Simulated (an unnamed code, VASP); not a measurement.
**Two plane-wave programs on Ca**

Contents of POSCAR:

```
Ca
1.0
   -2.1840000000      2.1840000000      2.1280000000
    2.1840000000     -2.1840000000      2.1280000000
    2.1840000000      2.1840000000     -2.1280000000
Ca
1
Direct
    0.0000000000      0.0000000000      0.0000000000
```

Contents of INCAR.step1:

```
  PREC = Accurate
  ENCUT = 550
  ISMEAR = 0
  SIGMA = 0.15
  LREAL = F
  LASPH = T
  NELM = 120
  NBANDS = 11
  GGA = PE
  ALGO = Normal
  EDIFF = 1E-5
  LWAVE = T
  LCHARG = F
  GGA_COMPAT = F
```

INCAR.step2

```
  PREC = Accurate
  ENCUT = 550
  EDIFF = 1E-6
  ISMEAR = 0
  SIGMA = 0.15
  LREAL = F
  LASPH = T
  NELM = 120
  ALGO = Normal
  ISIF = 2
  LWAVE = F
  LCHARG = F
  METAGGA = R2SCAN
  LMIXTAU = T
  NBANDS = 11
  ISTART = 1
  GGA_COMPAT = F
```

File KPOINTS:

```
Automatic mesh
0
Gamma
  16 16 16
```

Input for the unnamed code:

```yaml
crystal:
  lattice:
    - [-2.184, 2.184, 2.128]
    - [2.184, -2.184, 2.128]
    - [2.184, 2.184, -2.128]
  atoms:
    - { symbol: Ca, position: [0.0, 0.0, 0.0] }
basis:
  ecutwfc: 500
kpoints:
  mp_grid: { grid: [16, 16, 16] }
hamiltonian:
  xc: r2scan
scf:
  occupations: { method: gaussian, width: 0.15 }
output:
  forces: true
  stress: true
  eigenvalues: true
```

Change from the starting cell: strain -0.025 along x and y, -0.050 along z, atoms carried along.

Alike in both runs: task single point; functional r2SCAN; k mesh 16 × 16 × 16; occupations gaussian, width 0.15 eV; no spin polarisation.

```csv
,VASP,unnamed code
version,VASP 6.6.1,unnamed code
potentials or method,"VASP PAW PBE potentials, release 64 (Ca_sv)","scalar-relativistic, plane waves, PAW"
plane-wave cutoff (eV),550,500
valence electrons in the cell,10,10
```

|  | VASP | unnamed code | unnamed code less VASP |
| --- | --- | --- | --- |
| gap on the k mesh at the Fermi level (eV) | none | none | - |
| pressure (GPa) | 1.3 | 1.2 | -0.08 |

VASP's potentials were made for PBE, not for r2SCAN. A gap of «none» marks a metal or a gap that the smearing closes.

Time and hardware:

- unnamed code: 16 s of wall time on 1 thread of an Arm Neoverse V1, started by `dft run input.yaml --threads 1 --pin off --max-ram 2560MiB --backend cpu --events-out ev --progress --plain --runs-dir out`.

Each run was timed once on a shared host, so it is rough. A time includes anything else that the run computed. The unnamed code was a development build.
